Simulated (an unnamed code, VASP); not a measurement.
## Mg3Zr in VASP and in the unnamed code

Contents of INCAR:

```
SYSTEM = Mg3Zr
  PREC = Accurate
  ENCUT = 520
  EDIFF = 1E-6
  ISMEAR = 0
  SIGMA = 0.05
  LREAL = .False.
  LASPH = .True.
  NELM = 60
  ALGO = Normal
  ISIF = 2
  LWAVE = .False.
  LCHARG = .False.
  NBANDS = 17
```

File KPOINTS:

```
Automatic mesh
0
Gamma
  5 5 5
  0 0 0
```

POSCAR

```
Mg3Zr
1.0
   -0.0040750627      3.4634614023      3.4701146325
    3.4751181762     -0.0092876631      3.4753270649
    3.4740269620      3.4675828145     -0.0081964292
Mg Zr
3 1
Direct
    0.0033294089      0.0030943723     -0.0050300033
    0.2557268374      0.2520583594      0.2417625856
    0.7551919949      0.7552213185      0.7472190746
    0.5041617657      0.5094756558      0.4903703363
```

Input for the unnamed code:

```yaml
crystal:
  lattice:
    - [-0.00407506267870382, 3.463461402307649, 3.4701146324816237]
    - [3.4751181762110193, -0.009287663113617336, 3.475327064909436]
    - [3.4740269620136925, 3.467582814548622, -0.008196429244342688]
  atoms:
    - { symbol: Mg, position: [0.003329408939614754, 0.0030943722918468464, -0.005030003255066568] }
    - { symbol: Mg, position: [0.2557268374456101, 0.2520583593559606, 0.2417625856410899] }
    - { symbol: Mg, position: [0.7551919949099426, 0.7552213184779348, 0.7472190745918177] }
    - { symbol: Zr, position: [0.504161765702349, 0.5094756558086849, 0.4903703362732848] }
kpoints:
  mp_grid:
    grid: [5, 5, 5]
hamiltonian:
  xc: lda
scf:
  occupations:
    method: gaussian
    width: 0.05
output:
  forces: true
  stress: true
```

Alike in both runs: task single point; functional LDA; k mesh 5 × 5 × 5; occupations gaussian, width 0.05 eV; no spin polarisation.

|  | VASP | unnamed code |
| --- | --- | --- |
| version | VASP 6.6.1 | unnamed code |
| potentials or method | VASP PAW LDA potentials, release 64 (Mg, Zr_sv) | plane waves, PAW |
| plane-wave cutoff (eV) | 520 | 420 |
| valence electrons in the cell | 18 | 42 |

|  | VASP | unnamed code | unnamed code less VASP |
| --- | --- | --- | --- |
| pressure (GPa) | -1.6 | -1.2 | +0.38 |
| traceless stress, the component that is largest in VASP (GPa) | 0.10 | 0.09 | -0.002 |
| rms of the force components (eV/Å) | 0.064 | 0.063 | -0.0007 |

LDA's correlation is that of Perdew and Zunger in VASP and of Perdew and Wang (1992) in the unnamed code. Atom by atom the forces differ by 0.001 eV/Å (rms over components). VASP's potentials hold 18 valence electrons a cell and the unnamed code's 42, so a difference there can come from the potentials and not from the codes.
